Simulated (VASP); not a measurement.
# AlAs in VASP: notebook

The runs below take AlAs through single point, with PBE+D3(BJ).

Program: VASP 6.6.1. These are calculated values, not measurements. Logs are shortened: lines on timing, memory, paths and dates and some standing lists are left out, and cuts for length are marked.

**1. The cell of the first run**

The cell holds a slab with vacuum, 4 atoms: a = 4.038 Å, b = 4.038 Å, c = 18.417 Å, α = 90.00°, β = 90.00°, γ = 120.00°.

**2. Single point, PBE+D3(BJ) (layers slid over each other)**

Contents of INCAR:

```
  PREC = Accurate
  ENCUT = 400
  EDIFF = 1E-6
  ISMEAR = 0
  SIGMA = 0.05
  LREAL = False
  LASPH = True
  NELM = 120
  ALGO = Normal
  ISIF = 2
  LWAVE = False
  LCHARG = False
  LDIPOL = True
  IDIPOL = 3
  DIPOL = 0.5 0.5 0.366
  GGA = PE
  IVDW = 12
  NBANDS = 16
  GGA_COMPAT = False
  NELMDL = -8
```

Contents of KPOINTS:

```
regular mesh
0
Gamma
  9 9 1
```

Contents of POSCAR:

```
AlAs
1.0
    4.0381638309      0.0000000000      0.0000000000
   -2.0190819154      3.4971524622      0.0000000000
    0.0000000000      0.0000000000     18.4172773539
Al As
2 2
Direct
    0.3333333333      0.6666666667      0.2692384212
    0.2222222222      1.4444444444      0.4879807792
    0.6666666667      0.3333333333      0.2443357894
    0.5555555556      1.1111111111      0.4630781474
```

Potentials or basis: VASP PAW PBE potentials, release 64 (Al, As).

Started as:

```console
$ cat potpaw_PBE.64/Al/POTCAR potpaw_PBE.64/As/POTCAR > POTCAR
$ mpirun -np 1 vasp_std > vasp.out
```

OUTCAR:

```text
PREC = Accurate
   ENCUT = 400
   EDIFF = 1E-6
   ISMEAR = 0
   LREAL = False
   LASPH = True
   NELM = 120
   ISIF = 2
   GGA = PE
   IVDW = 12
   NELMDL = -8
 IVDW          = 12

 ion  position               nearest neighbor table
   1  0.333  0.667  0.269-   3 2.38   3 2.38   3 2.38
   2  0.222  0.444  0.488-   4 2.38   4 2.38   4 2.38
   3  0.667  0.333  0.244-   1 2.38   1 2.38   1 2.38
   4  0.556  0.111  0.463-   2 2.38   2 2.38   2 2.38

  LATTYP: Found a hexagonal cell.
 ALAT       =     4.0381638309
 C/A-ratio  =     4.5608048918

  Lattice vectors:

 A1 = (   4.0381638309,   0.0000000000,   0.0000000000)
 A2 = (  -2.0190819154,   3.4971524622,   0.0000000000)
 A3 = (   0.0000000000,   0.0000000000,  18.4172773539)

Analysis of symmetry for initial positions (statically):
=====================================================================
 Subroutine PRICEL returns:
 Original cell was already a primitive cell.

 Routine SETGRP: Setting up the symmetry group for a
 hexagonal supercell.

 Subroutine GETGRP returns: Found  2 space group operations
 (whereof  2 operations were pure point group operations)
 out of a pool of 24 trial point group operations.

The static configuration has the point symmetry C_1h.

Analysis of symmetry for dynamics (positions and initial velocities):
=====================================================================
 Subroutine PRICEL returns:
 Original cell was already a primitive cell.

 Routine SETGRP: Setting up the symmetry group for a
 hexagonal supercell.

 Subroutine GETGRP returns: Found  2 space group operations
 (whereof  2 operations were pure point group operations)
 out of a pool of 24 trial point group operations.

The dynamic configuration has the point symmetry C_1h.

 Subroutine INISYM returns: Found  2 space group operations
 (whereof  2 operations are pure point group operations),
 and found     1 'primitive' translations

----------------------------------------------------------------------------------------

                                     Primitive cell

  volume of cell :     260.0902

  direct lattice vectors                    reciprocal lattice vectors
     4.038163831  0.000000000  0.000000000     0.247637303  0.142973464  0.000000000
    -2.019081915  3.497152462  0.000000000     0.000000000  0.285946927  0.000000000
     0.000000000  0.000000000 18.417277354     0.000000000  0.000000000  0.054296842

  length of vectors
     4.038163831  4.038163831 18.417277354     0.285946927  0.285946927  0.054296842

  position of ions in fractional coordinates (direct lattice)
     0.333333333  0.666666667  0.269238421
     0.222222222  0.444444444  0.487980779
     0.666666667  0.333333333  0.244335789
     0.555555556  0.111111111  0.463078147

  ion indices of the primitive-cell ions
   primitive index   ion index
                 1           1
                 2           2
                 3           3
                 4           4

----------------------------------------------------------------------------------------

 KPOINTS: regular mesh

Automatic generation of k-mesh.
 Grid dimensions read from file:
 generate k-points for:    9    9    1

 Generating k-lattice:

  Cartesian coordinates                     Fractional coordinates (reciprocal lattice)
     0.027515256  0.015885940  0.000000000     0.111111111  0.000000000  0.000000000
     0.000000000  0.031771881  0.000000000     0.000000000  0.111111111  0.000000000
     0.000000000  0.000000000  0.054296842     0.000000000  0.000000000  1.000000000

  Length of vectors
     0.031771881  0.031771881  0.054296842

  Shift w.r.t. Gamma in fractional coordinates (k-lattice)
     0.000000000  0.000000000  0.000000000

 Subroutine IBZKPT returns following result:
 ===========================================

 Found     25 irreducible k-points:

 Following reciprocal coordinates:
            Coordinates               Weight
  0.000000  0.000000  0.000000      1.000000
  0.111111 -0.000000  0.000000      4.000000
  0.000000  0.111111  0.000000      2.000000
  0.222222 -0.000000  0.000000      4.000000
  0.000000  0.222222  0.000000      2.000000
  0.333333  0.000000  0.000000      4.000000
[... 16 lines left out ...]
 -0.222222 -0.444444  0.000000      4.000000
  0.444444  0.333333  0.000000      4.000000
   k-points           NKPTS =     25   k-points in BZ     NKDIM =     25   number of bands    NBANDS=     16
   number of dos      NEDOS =    301   number of ions     NIONS =      4
   total plane-waves  NPLWV =  94080
   dimension x,y,z NGX =    28 NGY =   28 NGZ =  120
   dimension x,y,z NGXF=    56 NGYF=   56 NGZF=  240
   ions per type =               2   2
   NGX,Y,Z   is equivalent  to a cutoff of  11.53, 11.53, 10.83 a.u.
   NGXF,Y,Z  is equivalent  to a cutoff of  23.05, 23.05, 21.66 a.u.
 SYSTEM =  unknown system
   PREC   = accura    normal or accurate (medium, high low for compatibility)
   ISTART =      0    job   : 0-new  1-cont  2-samecut
   ICHARG =      2    charge: 1-file 2-atom 10-const
   ISPIN  =      1    spin polarized calculation?
   LNONCOLLINEAR =      F non collinear calculations
   LSORBIT =      F    spin-orbit coupling
   LASPH  =      T    aspherical Exc in radial PAW
   ENCUT  =  400.0 eV  29.40 Ry    5.42 a.u.   6.59  6.59 30.03*2*pi/ulx,y,z
   NELM   =    120;   NELMIN=  2; NELMDL= -8     # of ELM steps
   EDIFF  = 0.1E-05   stopping-criterion for ELM
   LREAL  =      F    real-space projection
   EDIFFG = 0.1E-04   stopping-criterion for IOM
   NSW    =      0    number of steps for IOM
   IBRION =     -1    ionic relax: 0-MD 1-quasi-New 2-CG
   NFREE  =      0    steps in history (QN), initial steepest desc. (CG)
   ISIF   =      2    stress and relaxation
   ISYM   =      2    0-nonsym 1-usesym 2-fastsym
   POTIM  = 0.5000    time-step for ionic-motion
   TEBEG  =    0.0;   TEEND  =   0.0 temperature during run
   PSTRESS=    0.0 pullay stress
   NELECT =      16.0000    total number of electrons
   NUPDOWN=      -1.0000    fix difference up-down
   EMIN   =  10.00;   EMAX   =-10.00  energy-range for DOS
   EFERMI =   0.00;   METHOD = LEGACY
   ISMEAR =     0;   SIGMA  =   0.05  broadening in eV -4-tet -1-fermi 0-gaus
   EFERMI_NEDOS =   21; number of points for ismear=-14 and -15
   IALGO  =     38    algorithm
   IMIX   =      4    mixing-type and parameters
     AMIX     =   0.40;   BMIX     =  1.00
     AMIX_MAG =   1.60;   BMIX_MAG =  1.00
  volume/ion in A,a.u.               =      65.02       438.79
  Fermi-wavevector in a.u.,A,eV,Ry     =   0.646259  1.221253  5.682489  0.417651
  Thomas-Fermi vector in A             =   1.714184
   LORBIT       =      0    0 simple, 1 ext, 2 COOP (PROOUT), +10 PAW based schemes
   GGA     = PE    functional components
   LHFCALC =     F    Hartree Fock is set to
   AEXX    =    0.0000 exact exchange contribution
   IVDW    =    12    specifies the selected vdW correction
   LEPSILON=     F    determine dielectric tensor
   LRPA    =     F    only Hartree local field effects (RPA)
 non-spin polarized calculation
 Gauss-broadening in eV      SIGMA  =   0.05
  energy-cutoff  :      400.00
  volume of cell :      260.09
 maximum number of plane-waves:      4789
   NGX = 13   NGY = 13   NGZ = 61

 number of electron      16.0000000 magnetization

 dipolmoment           0.000000      0.000000     -0.123179 electrons x Angstroem

 Free energy of the ion-electron system (eV)
  ---------------------------------------------------
  ext. energy  EPLUGINS =         0.00000000
  ---------------------------------------------------
  free energy    TOTEN  =       -16.71782020 eV

  energy without entropy =      -16.71782020  energy(sigma->0) =      -16.71782020

 E-fermi :  -1.3209     XC(G=0):  -4.0574

 val. band max:       -1.5474247327   @ k =   0.3333   0.3333   0.0000
 cond. band min:      -0.7527719487   @ k =   0.0000   0.0000   0.0000
 fundamental gap:      0.7946527840
 Fermi energy:        -1.3208681143

 k-point     1 :       0.0000    0.0000    0.0000
  band No.  band energies     occupation
      1     -13.4350      2.00000
      2     -12.5736      2.00000
      3      -4.9608      2.00000
      4      -3.4356      2.00000
      5      -3.0764      2.00000
      6      -3.0763      2.00000
[... 8 lines left out ...]
     15       3.0304      0.00000
     16       3.0714      0.00000

 k-point     2 :       0.1111   -0.0000    0.0000
  band No.  band energies     occupation
      1     -13.3356      2.00000
      2     -12.4744      2.00000
      3      -4.8771      2.00000
      4      -4.0897      2.00000
      5      -3.3291      2.00000
      6      -3.2457      2.00000
[... 8 lines left out ...]
     15       3.0061      0.00000
     16       3.2660      0.00000

 k-point     3 :       0.0000    0.1111    0.0000
  band No.  band energies     occupation
      1     -13.3355      2.00000
      2     -12.4745      2.00000
      3      -4.8741      2.00000
      4      -4.0974      2.00000
      5      -3.3275      2.00000
      6      -3.2496      2.00000
[... 8 lines left out ...]
     15       3.1054      0.00000
     16       3.1923      0.00000

 k-point     4 :       0.2222   -0.0000    0.0000
  band No.  band energies     occupation
      1     -13.0568      2.00000
      2     -12.1963      2.00000
      3      -5.5787      2.00000
      4      -4.8558      2.00000
      5      -4.2134      2.00000
      6      -3.6149      2.00000
[... 8 lines left out ...]
     15       3.7368      0.00000
     16       3.7912      0.00000
[... 324 lines left out ...]
 k-point    22 :       0.3333    0.2222    0.0000
  band No.  band energies     occupation
      1     -12.2223      2.00000
      2     -11.3659      2.00000
      3      -7.4627      2.00000
      4      -6.6037      2.00000
      5      -5.3851      2.00000
      6      -4.5379      2.00000
[... 8 lines left out ...]
     15       4.4643      0.00000
     16       4.9506      0.00000

 k-point    23 :      -0.2222   -0.4444    0.0000
  band No.  band energies     occupation
      1     -12.2213      2.00000
      2     -11.3665      2.00000
      3      -7.4660      2.00000
      4      -6.6029      2.00000
      5      -5.3836      2.00000
      6      -4.5374      2.00000
[... 8 lines left out ...]
     15       4.2049      0.00000
     16       4.9832      0.00000

 k-point    24 :       0.4444    0.3333    0.0000
  band No.  band energies     occupation
      1     -12.2230      2.00000
      2     -11.3655      2.00000
      3      -7.4594      2.00000
      4      -6.6062      2.00000
      5      -5.3849      2.00000
      6      -4.5386      2.00000
[... 8 lines left out ...]
     15       4.3885      0.00000
     16       4.7889      0.00000

 [... further k-points ...]

------------------------ aborting loop because EDIFF is reached ----------------------------------------

 vacuum level on the upper side and lower side of the slab       (xc-potential included)        -0.783         0.742

 Edisp (eV)   -0.73578

 E8    (eV) :    -0.3314

  FORCE on cell =-STRESS in cart. coord.  units (eV):
  Direction    XX          YY          ZZ          XY          YZ          ZX
  --------------------------------------------------------------------------------------
  -------------------------------------------------------------------------------------
  Total      -0.01674    -0.02491     0.08009    -0.00000    -0.58884    -0.00000
  in kB      -0.10310    -0.15343     0.49336    -0.00000    -3.62732    -0.00000
  external pressure =        0.08 kB  Pullay stress =        0.00 kB

 VOLUME and BASIS-vectors are now :
 -----------------------------------------------------------------------------
  energy-cutoff  :      400.00
  volume of cell :      260.09
      direct lattice vectors                 reciprocal lattice vectors
     4.038163831  0.000000000  0.000000000     0.247637303  0.142973464  0.000000000
    -2.019081915  3.497152462  0.000000000     0.000000000  0.285946927  0.000000000
     0.000000000  0.000000000 18.417277354     0.000000000  0.000000000  0.054296842

 POSITION                                       TOTAL-FORCE (eV/Angst)
 -----------------------------------------------------------------------------------
     -0.00000      2.33143      4.95864         0.000000      0.002222      0.083393
      0.00000      1.55429      8.98728         0.000000      0.061240      0.067980
      2.01908      1.16572      4.50000         0.000000      0.151237     -0.090197
      2.01908      0.38857      8.52864        -0.000000     -0.214698     -0.061176
 -----------------------------------------------------------------------------------
    total drift:                               -0.000000     -0.000032     -0.000162

  FREE ENERGIE OF THE ION-ELECTRON SYSTEM (eV)
  ---------------------------------------------------
  free  energy   TOTEN  =       -17.4536011593 eV

  energy  without entropy=      -17.4536011593  energy(sigma->0) =      -17.45360116

 vacuum level on the upper side and lower side of the slab         2.325         3.923
```

It took 56 s on 1 thread of Intel Xeon 6975P-C (Granite Rapids), shared host; peak memory 0.32 GiB.

What came out:

```yaml
Free_energy: -17.4536 eV
Largest_force: 0.223 eV/Å
Band_gap_on_the_k_mesh: 0.79 eV (least direct gap 0.88 eV)
Dispersion_energy_per_atom: -0.184 eV
```

Forces in eV/Å, atoms in the order of the input:
```
Al   0.000  0.002  0.083
Al   0.000  0.061  0.068
As   0.000  0.151 -0.090
As   0.000 -0.215 -0.061
```

Caveat: the cell differs from its parent crystal (layers slid over each other).

(Part 1 of 2 ends here.)
